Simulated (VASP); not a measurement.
Here is a VASP 6.6.1 calculation.

The input INCAR:

```
SYSTEM = ZnSi11N15
PREC     = Accurate       ! precision mode
ENCUT    = 520            ! plane-wave cutoff, eV
EDIFF    = 1E-6           ! SCF threshold, eV
ISMEAR   = -1             ! smearing method
SIGMA    = 0.01           ! smearing width, eV
LREAL    = .FALSE.        ! projectors in reciprocal space
LASPH    = .TRUE.         ! aspherical terms in the spheres
NELM     = 120            ! most SCF steps
ALGO     = Normal         ! electronic algorithm
ISIF     = 2              ! what is computed and relaxed
LWAVE    = .FALSE.        ! write WAVECAR
LCHARG   = .TRUE.         ! write CHGCAR
GGA      = PE             ! functional
LELF     = .TRUE.         ! ELF
LVHAR    = .TRUE.       
NELECT   = 130.0        
NBANDS   = 84             ! bands
GGA_COMPAT= .FALSE.
```

The input KPOINTS:

```
Automatic mesh
0
Gamma
  1 1 1
  0.25 0.25 0.25
```

Contents of POSCAR:

```
ZnSi11N15
1.0
    7.6633883300      0.0000000000      0.0000000000
   -3.8316941700      6.6366889800      0.0000000000
    0.0000000000      0.0000000000      5.8522780000
Si N Zn
11 15 1
Direct
    0.2808304985      0.8635744446      0.3797406753
    0.3951410657      0.2416947675      0.1287713947
    0.8391121547      0.5936972505      0.1296995802
    0.1605707398      0.4122471323      0.3701705558
    0.5885514489      0.7492355021      0.3641117185
    0.7665781852      0.1683848683      0.1245677324
    0.2726989234      0.8546362527      0.8722365889
    0.8816541226      0.6786629618      0.6267046781
    0.1595708846      0.4066276133      0.8768522275
    0.5881491049      0.7520263515      0.8814533418
    0.7528663603      0.1292603891      0.6175470475
    0.3366234380      0.6729723230      0.3787273947
    0.6645332989      0.3320538309      0.1393224997
    0.9989775221      0.7094310151      0.3768477847
    0.3269426539      0.9858066303      0.1229765572
    0.6643438028      0.6778138939      0.1218088068
    0.3043057801      0.3043458878      0.3564782808
    0.0159908193      0.3605882402      0.1225531323
    0.7307781229      0.0124672107      0.3601611202
    0.3343097604      0.6681040822      0.8690650034
    0.9937319866      0.7018483183      0.8784620279
    0.4501790039      1.0504915962      0.6044530010
    0.6608663084      0.6766589505      0.6246663265
    0.2999194691      0.2939932858      0.8956226960
    0.0032645684      0.3361522601      0.6230117571
    0.7156319738      0.0166810589      0.8807901812
    0.4306565370      0.2976553528      0.6267807168
```

Potentials or basis: VASP PAW PBE potentials, release 64 (Si, N, Zn).

Launch:

```bash
$ cat potpaw_PBE.64/Si/POTCAR potpaw_PBE.64/N/POTCAR potpaw_PBE.64/Zn/POTCAR > POTCAR
$ mpirun -np 1 vasp_std > vasp.out
```

**Question.** Estimate the largest force.

**Answer.** 3.259 eV/Å.

Forces in eV/Å, atoms in the order of the input:
```
Si   0.427  0.376 -0.228
Si  -0.170  0.405 -0.120
Si   0.246  0.144 -0.062
Si  -0.088  0.025 -0.019
Si   0.051 -0.138  0.022
Si   0.085  0.179 -0.102
Si   0.458  0.421  0.012
Si   0.226  0.422 -0.024
Si  -0.034  0.061 -0.038
Si   0.065 -0.091  0.074
Si  -0.218 -0.233  0.174
N   -0.001 -0.047  0.030
N    0.155  0.324 -0.222
N    0.235  0.404  0.157
N    0.179  0.186 -0.129
N    0.144  0.102 -0.003
N    0.080  0.011 -0.135
N   -0.194  0.010  0.097
N   -0.298  0.120 -0.068
N    0.024  0.076 -0.034
N    0.325  0.528 -0.253
N   -1.366 -2.881  0.677
N    0.068  0.049 -0.038
N   -0.062  0.172  0.128
N   -0.469 -0.098 -0.028
N    0.169 -0.086  0.262
Zn  -0.037 -0.440 -0.129
```

Caveat: the cell carries a net charge on a neutralising background, which shifts energy and pressure.

Cost: the PBE single point behind this (27 atoms in its input) needed 3.9 min on one MPI rank of Intel Xeon Platinum 8375C (Ice Lake). The host was shared with other jobs.
